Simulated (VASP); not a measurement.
# Nb (Pm-3n) in VASP: single point with r2SCAN

Aim: the single point of Nb with r2SCAN.

Program: VASP 6.6.1. These are calculated values, not measurements. Logs are shortened: lines on timing, memory, paths and dates and some standing lists are left out, and cuts for length are marked.

### Step 1. The cell of the first run

Symmetry: Pm-3n, No. 223, cubic system. Conventional cell: a = 5.292 Å, b = 5.292 Å, c = 5.292 Å, α = 90.00°, β = 90.00°, γ = 90.00°. Within 3.9 Å of Nb (site symmetry m-3) lie 12 Nb at 2.96 Å. Within 3.5 Å of Nb (site symmetry -4m2) lie 14 Nb at 2.65 to 3.24 Å.

### Step 2. Single point, r2SCAN

POSCAR

```
Nb
1.0
    5.2918452838      0.0000000000      0.0000000000
    0.0000000000      5.2918452838      0.0000000000
    0.0000000000      0.0000000000      5.2918452838
Nb
8
Direct
    1.0000000000      1.0000000000      0.0000000000
    0.5000000000      0.5000000000      0.5000000000
    0.2500000000      0.0000000000      0.5000000000
    0.7500000000      0.0000000000      0.5000000000
    0.5000000000      0.2500000000      1.0000000000
    0.5000000000      0.7500000000      1.0000000000
    1.0000000000      0.5000000000      0.2500000000
    1.0000000000      0.5000000000      0.7500000000
```

INCAR.step1

```
PREC = Accurate
ENCUT = 520
ISMEAR = -1
SIGMA = 0.1
LREAL = False
LASPH = True
NELM = 60
NBANDS = 62
GGA = PE
ALGO = Normal
EDIFF = 1E-4
LWAVE = True
LCHARG = False
```

INCAR.step2

```
PREC = Accurate
ENCUT = 520
EDIFF = 1E-6
ISMEAR = -1
SIGMA = 0.1
LREAL = False
LASPH = True
NELM = 60
ALGO = Normal
ISIF = 2
LWAVE = False
LCHARG = False
METAGGA = R2SCAN
LMIXTAU = True
NBANDS = 62
ISTART = 1
```

KPOINTS

```
Automatic mesh
0
Gamma
  7 7 7
```

Potentials or basis: VASP PAW PBE potentials, release 64 (Nb_sv).

The run is started by

```bash
$ cat potpaw_PBE.64/Nb_sv/POTCAR > POTCAR
$ cp INCAR.step1 INCAR
$ mpirun -np 1 vasp_std > vasp.out
$ cp INCAR.step2 INCAR
$ mpirun -np 1 vasp_std > vasp.out
```

OUTCAR:

```text
PREC = Accurate
   ENCUT = 520
   EDIFF = 1E-6
   ISMEAR = -1
   LREAL = False
   LASPH = True
   NELM = 60
   ISIF = 2
   METAGGA = R2SCAN
   ISTART = 1

 ion  position               nearest neighbor table
   1  0.000  0.000  0.000-   3 2.96   4 2.96   5 2.96   6 2.96   7 2.96   8 2.96   3 2.96   4 2.96
                             7 2.96   8 2.96   5 2.96   6 2.96
   2  0.500  0.500  0.500-   3 2.96   4 2.96   5 2.96   6 2.96   7 2.96   8 2.96   5 2.96   6 2.96
                             3 2.96   4 2.96   7 2.96   8 2.96
   3  0.250  0.000  0.500-   4 2.65   4 2.65   1 2.96   1 2.96   2 2.96   2 2.96
   4  0.750  0.000  0.500-   3 2.65   3 2.65   1 2.96   1 2.96   2 2.96   2 2.96
   5  0.500  0.250  0.000-   6 2.65   6 2.65   1 2.96   2 2.96   2 2.96   1 2.96
   6  0.500  0.750  0.000-   5 2.65   5 2.65   1 2.96   2 2.96   2 2.96   1 2.96
   7  0.000  0.500  0.250-   8 2.65   8 2.65   1 2.96   2 2.96   1 2.96   2 2.96
   8  0.000  0.500  0.750-   7 2.65   7 2.65   1 2.96   2 2.96   1 2.96   2 2.96

  LATTYP: Found a simple cubic cell.
 ALAT       =     5.2918452838

  Lattice vectors:

 A1 = (   5.2918452838,   0.0000000000,   0.0000000000)
 A2 = (   0.0000000000,   5.2918452838,   0.0000000000)
 A3 = (   0.0000000000,   0.0000000000,   5.2918452838)

Analysis of symmetry for initial positions (statically):
=====================================================================
 Subroutine PRICEL returns:
 Original cell was already a primitive cell.

 Routine SETGRP: Setting up the symmetry group for a
 simple cubic supercell.

 Subroutine GETGRP returns: Found 48 space group operations
 (whereof 24 operations were pure point group operations)
 out of a pool of 48 trial point group operations.

The static configuration has the point symmetry T_h .
 The point group associated with its full space group is O_h .

Analysis of symmetry for dynamics (positions and initial velocities):
=====================================================================
 Subroutine PRICEL returns:
 Original cell was already a primitive cell.

 Routine SETGRP: Setting up the symmetry group for a
 simple cubic supercell.

 Subroutine GETGRP returns: Found 48 space group operations
 (whereof 24 operations were pure point group operations)
 out of a pool of 48 trial point group operations.

The dynamic configuration has the point symmetry T_h .
 The point group associated with its full space group is O_h .

 Subroutine INISYM returns: Found 48 space group operations
 (whereof 24 operations are pure point group operations),
 and found     1 'primitive' translations

----------------------------------------------------------------------------------------

                                     Primitive cell

  volume of cell :     148.1909

  direct lattice vectors                    reciprocal lattice vectors
     5.291845284  0.000000000  0.000000000     0.188969999  0.000000000  0.000000000
     0.000000000  5.291845284  0.000000000     0.000000000  0.188969999  0.000000000
     0.000000000  0.000000000  5.291845284     0.000000000  0.000000000  0.188969999

  length of vectors
     5.291845284  5.291845284  5.291845284     0.188969999  0.188969999  0.188969999

  position of ions in fractional coordinates (direct lattice)
     0.000000000  0.000000000  0.000000000
     0.500000000  0.500000000  0.500000000
     0.250000000  0.000000000  0.500000000
     0.750000000  0.000000000  0.500000000
     0.500000000  0.250000000  0.000000000
     0.500000000  0.750000000  0.000000000
     0.000000000  0.500000000  0.250000000
     0.000000000  0.500000000  0.750000000

  ion indices of the primitive-cell ions
   primitive index   ion index
                 1           1
                 2           2
                 3           3
                 4           4
                 5           5
                 6           6
                 7           7
                 8           8

----------------------------------------------------------------------------------------

 KPOINTS: Automatic mesh

Automatic generation of k-mesh.
 Grid dimensions read from file:
 generate k-points for:    7    7    7

 Generating k-lattice:

  Cartesian coordinates                     Fractional coordinates (reciprocal lattice)
     0.026995714  0.000000000  0.000000000     0.142857143  0.000000000  0.000000000
     0.000000000  0.026995714  0.000000000     0.000000000  0.142857143  0.000000000
     0.000000000  0.000000000  0.026995714     0.000000000  0.000000000  0.142857143

  Length of vectors
     0.026995714  0.026995714  0.026995714

  Shift w.r.t. Gamma in fractional coordinates (k-lattice)
     0.000000000  0.000000000  0.000000000

 Subroutine IBZKPT returns following result:
 ===========================================

 Found     20 irreducible k-points:

 Following reciprocal coordinates:
            Coordinates               Weight
  0.000000  0.000000  0.000000      1.000000
  0.142857  0.000000  0.000000      6.000000
  0.285714  0.000000  0.000000      6.000000
  0.428571  0.000000  0.000000      6.000000
  0.142857  0.142857  0.000000     12.000000
  0.285714  0.142857  0.000000     24.000000
[... 12 lines left out ...]
  0.428571  0.428571  0.285714     24.000000
  0.428571  0.428571  0.428571      8.000000
   k-points           NKPTS =     20   k-points in BZ     NKDIM =     20   number of bands    NBANDS=     62
   number of dos      NEDOS =    301   number of ions     NIONS =      8
   total plane-waves  NPLWV =  64000
   dimension x,y,z NGX =    40 NGY =   40 NGZ =   40
   dimension x,y,z NGXF=    80 NGYF=   80 NGZF=   80
   ions per type =               8
   NGX,Y,Z   is equivalent  to a cutoff of  12.57, 12.57, 12.57 a.u.
   NGXF,Y,Z  is equivalent  to a cutoff of  25.13, 25.13, 25.13 a.u.
 SYSTEM =  unknown system
   PREC   = accura    normal or accurate (medium, high low for compatibility)
   ISTART =      1    job   : 0-new  1-cont  2-samecut
   ICHARG =      0    charge: 1-file 2-atom 10-const
   ISPIN  =      1    spin polarized calculation?
   LNONCOLLINEAR =      F non collinear calculations
   LSORBIT =      F    spin-orbit coupling
   LASPH  =      T    aspherical Exc in radial PAW
   ENCUT  =  520.0 eV  38.22 Ry    6.18 a.u.   9.84  9.84  9.84*2*pi/ulx,y,z
   NELM   =     60;   NELMIN=  2; NELMDL=  0     # of ELM steps
   EDIFF  = 0.1E-05   stopping-criterion for ELM
   LREAL  =      F    real-space projection
   EDIFFG = 0.1E-04   stopping-criterion for IOM
   NSW    =      0    number of steps for IOM
   IBRION =     -1    ionic relax: 0-MD 1-quasi-New 2-CG
   NFREE  =      0    steps in history (QN), initial steepest desc. (CG)
   ISIF   =      2    stress and relaxation
   ISYM   =      2    0-nonsym 1-usesym 2-fastsym
   POTIM  = 0.5000    time-step for ionic-motion
   TEBEG  =    0.0;   TEEND  =   0.0 temperature during run
   PSTRESS=    0.0 pullay stress
   NELECT =     104.0000    total number of electrons
   NUPDOWN=      -1.0000    fix difference up-down
   EMIN   =  10.00;   EMAX   =-10.00  energy-range for DOS
   EFERMI =   0.00;   METHOD = LEGACY
   ISMEAR =    -1;   SIGMA  =   0.10  broadening in eV -4-tet -1-fermi 0-gaus
   EFERMI_NEDOS =   21; number of points for ismear=-14 and -15
   IALGO  =     38    algorithm
   IMIX   =      4    mixing-type and parameters
     AMIX     =   0.40;   BMIX     =  1.00
     AMIX_MAG =   1.60;   BMIX_MAG =  1.00
  volume/ion in A,a.u.               =      18.52       125.01
  Fermi-wavevector in a.u.,A,eV,Ry     =   1.454830  2.749229 28.797129  2.116529
  Thomas-Fermi vector in A             =   2.571935
   LORBIT       =      0    0 simple, 1 ext, 2 COOP (PROOUT), +10 PAW based schemes
   METAGGA = R2SCAN    functional components
   LHFCALC =     F    Hartree Fock is set to
   AEXX    =    0.0000 exact exchange contribution
   IVDW    =     0    specifies the selected vdW correction
   LEPSILON=     F    determine dielectric tensor
   LRPA    =     F    only Hartree local field effects (RPA)
 non-spin polarized calculation
  energy-cutoff  :      520.00
  volume of cell :      148.19
 maximum number of plane-waves:      4008
 NGX is ok and might be reduce to    40

 number of electron     104.0000017 magnetization

 Free energy of the ion-electron system (eV)
  ---------------------------------------------------
  ext. energy  EPLUGINS =         0.00000000
  ---------------------------------------------------
  free energy    TOTEN  =      -198.11628589 eV

  energy without entropy =     -197.76899276  energy(sigma->0) =     -197.94263932

 E-fermi :  10.8338     XC(G=0): -13.4555

 val. band max:       10.8315235955   @ k =   0.2857   0.1429   0.1429
 cond. band min:      10.8345332223   @ k =   0.4286   0.0000   0.0000
 fundamental gap:      0.0030096268
 Fermi energy:        10.8338171974

 k-point     1 :       0.0000    0.0000    0.0000
  band No.  band energies     occupation
      1     -45.5284      2.00000
      2     -45.3764      2.00000
      3     -45.3764      2.00000
      4     -45.2861      2.00000
      5     -45.2112      2.00000
      6     -45.1400      2.00000
[... 54 lines left out ...]
     61      13.5154      0.00000
     62      13.5324      0.00000

 k-point     2 :       0.1429    0.0000    0.0000
  band No.  band energies     occupation
      1     -45.5188      2.00000
      2     -45.3798      2.00000
      3     -45.3680      2.00000
      4     -45.2879      2.00000
      5     -45.2143      2.00000
      6     -45.1508      2.00000
[... 54 lines left out ...]
     61      13.4686      0.00000
     62      13.5716      0.00000

 k-point     3 :       0.2857    0.0000    0.0000
  band No.  band energies     occupation
      1     -45.4924      2.00000
      2     -45.3932      2.00000
      3     -45.3446      2.00000
      4     -45.2908      2.00000
      5     -45.2216      2.00000
      6     -45.1791      2.00000
[... 1094 lines left out ...]
     61      13.7947      0.00000
     62      13.8392      0.00000

 k-point    20 :       0.4286    0.4286    0.4286
  band No.  band energies     occupation
      1     -45.3246      2.00000
      2     -45.2995      2.00000
      3     -45.2995      2.00000
      4     -45.2933      2.00000
      5     -45.2719      2.00000
      6     -45.2460      2.00000
[... 54 lines left out ...]
     61      13.8637      0.00000
     62      13.9992      0.00000

------------------------ aborting loop because EDIFF is reached ----------------------------------------

  FORCE on cell =-STRESS in cart. coord.  units (eV):
  Direction    XX          YY          ZZ          XY          YZ          ZX
  --------------------------------------------------------------------------------------
  -------------------------------------------------------------------------------------
  Total       -0.2637701     -0.2637701     -0.2637701      0.0000000      0.0000000     -0.0000000
  in kB       -2.8517714     -2.8517714     -2.8517714      0.0000000      0.0000000     -0.0000000
  external PRESSURE =      -2.8517714 kB  Pullay stress =       0.0000000 kB

 VOLUME and BASIS-vectors are now :
 -----------------------------------------------------------------------------
  energy-cutoff  :      520.00
  volume of cell :      148.19
      direct lattice vectors                 reciprocal lattice vectors
     5.291845284  0.000000000  0.000000000     0.188969999  0.000000000  0.000000000
     0.000000000  5.291845284  0.000000000     0.000000000  0.188969999  0.000000000
     0.000000000  0.000000000  5.291845284     0.000000000  0.000000000  0.188969999

 POSITION                                       TOTAL-FORCE (eV/Angst)
 -----------------------------------------------------------------------------------
      0.00000      0.00000      0.00000         0.000000     -0.000000     -0.000000
      2.64592      2.64592      2.64592         0.000000     -0.000000     -0.000000
      1.32296      0.00000      2.64592         0.000000      0.000000      0.000000
      3.96888      0.00000      2.64592        -0.000000     -0.000000     -0.000000
      2.64592      1.32296      0.00000        -0.000000     -0.000000     -0.000000
      2.64592      3.96888      0.00000        -0.000000      0.000000      0.000000
      0.00000      2.64592      1.32296         0.000000      0.000000     -0.000000
      0.00000      2.64592      3.96888         0.000000     -0.000000      0.000000
 -----------------------------------------------------------------------------------
    total drift:                                0.000000     -0.000000      0.000000

  FREE ENERGIE OF THE ION-ELECTRON SYSTEM (eV)
  ---------------------------------------------------
  free  energy   TOTEN  =      -198.1162858851 eV

  energy  without entropy=     -197.7689927603  energy(sigma->0) =     -197.94263932
```

Wall time 6.4 min (1 thread of Intel Xeon Platinum 8488C (Sapphire Rapids), shared host); peak memory 0.32 GiB.

Results:

```yaml
Free_energy: -198.1163 eV
Pressure: -0.3 GPa
Band_gap_on_the_k_mesh: zero (bands 52 and 53 overlap by 0.52 eV)
```

Caveat: the PAW data sets were made with another functional, which shifts forces and pressure a little.
